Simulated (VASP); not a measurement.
Set up this calculation in VASP 6.6.1, as the native input.

```yaml
Task: single point
Functional: PBE
Potentials_or_basis: VASP PAW PBE potentials, release 64 (F)
Cutoff: 600 eV
k_mesh: 17 × 17 × 9
Occupations: fermi-dirac, width 0.08 eV
Spin: no spin polarisation
Dipole_correction: no
Further_INCAR_settings: ALGO = Normal; EDIFF = 1e-06; NBANDS = 14
```

The structure of F lies in POSCAR:

```
F
1.0
    2.7397169282      0.0000000000      0.0000000000
   -1.3698584641      2.3726644590      0.0000000000
    0.0000000000      0.0000000000      2.9021917349
F
2
Direct
    0.3333333333      0.6666666667      0.2500000000
    0.6666666667      0.3333333333      0.7500000000
```

One way to write it, as run:

INCAR

```
SYSTEM = F
ALGO = Normal
EDIFF = 1E-6
ENCUT = 600
GGA = PE
GGA_COMPAT = .FALSE.
ISIF = 2
ISMEAR = -1
LASPH = .TRUE.
LCHARG = .TRUE.
LELF = .TRUE.
LREAL = .FALSE.
LVHAR = .TRUE.
LWAVE = .FALSE.
NBANDS = 14
NELM = 120
PREC = Accurate
SIGMA = 0.08
```

KPOINTS

```
k-points
0
G
  17 17 9
  0 0 0
```

Potentials or basis: VASP PAW PBE potentials, release 64 (F).

Command:

```sh
$ cat potpaw_PBE.64/F/POTCAR > POTCAR
$ mpirun -np 1 vasp_std > vasp.out
```

It gave:

```
Pressure               : 7.5 GPa
Band gap on the k mesh : zero (bands 7 and 8 overlap by 1.46 eV)
```

Caveat: the cell stands under pressure; the nearest neighbours stand farther apart than a usual bond.

Wall time 33 s on 1 thread of Intel(R) Xeon(R) Processor (Emerald Rapids) (shared host), peak memory 0.16 GiB.
